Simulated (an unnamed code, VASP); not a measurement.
# One calculation of K2Li2C, two programs

```
CELL_PARAMETERS angstrom
4.15057 0.00000 0.00000
0.00000 4.15057 0.00000
0.00000 0.00000 7.52103
ATOMIC_POSITIONS crystal
K 0.00000 0.00000 0.22782
K 0.00000 0.00000 0.77218
Li 0.00000 0.50000 0.50000
Li 0.50000 0.00000 0.50000
C 0.00000 0.00000 0.50000
```

Alike in both runs: task single point; functional PBE; k mesh 4 × 4 × 2; occupations gaussian, width 0.1 eV; no spin polarisation.

```csv
,VASP,unnamed code
version,VASP 6.6.1,unnamed code
potentials or method,"VASP PAW PBE potentials, release 64 (K_sv, Li_sv, C)","scalar-relativistic, plane waves, PAW"
plane-wave cutoff (eV),520,420
valence electrons in the cell,28,28
```

```tsv
	VASP	unnamed code	unnamed code less VASP
gap on the k mesh at the Fermi level (eV)	none	none	-
rms of the force components (eV/Å)	1.690	1.644	-0.0463
```

Atom by atom the forces differ by 0.046 eV/Å (rms over components). A gap of «none» marks a metal or a gap that the smearing closes. The functional is the same, so the differences come from potentials, cutoffs and numerics.

The k mesh is coarse, so the values compare programs but aren't converged. Noted on VASP's run: the cutoff is under 1.25 times that of the potentials, so the pressure is a little rough.

How long it took:

|  | VASP | unnamed code |
| --- | --- | --- |
| wall time | not given | 1.8 s |
| run on | 1 core | 1 thread |
| processor | Intel Xeon Platinum 8488C (Sapphire Rapids) | Arm Neoverse V2 |
| launch command | `mpirun -np 1 vasp_std > vasp.out` | `dft run input.yaml --threads 1 --pin off --max-ram 2560MiB --backend cpu --events-out ev --progress --plain --runs-dir out` |

Each run was timed once on a shared host, so it is rough. A time includes anything else that the run computed. The unnamed code was a development build.
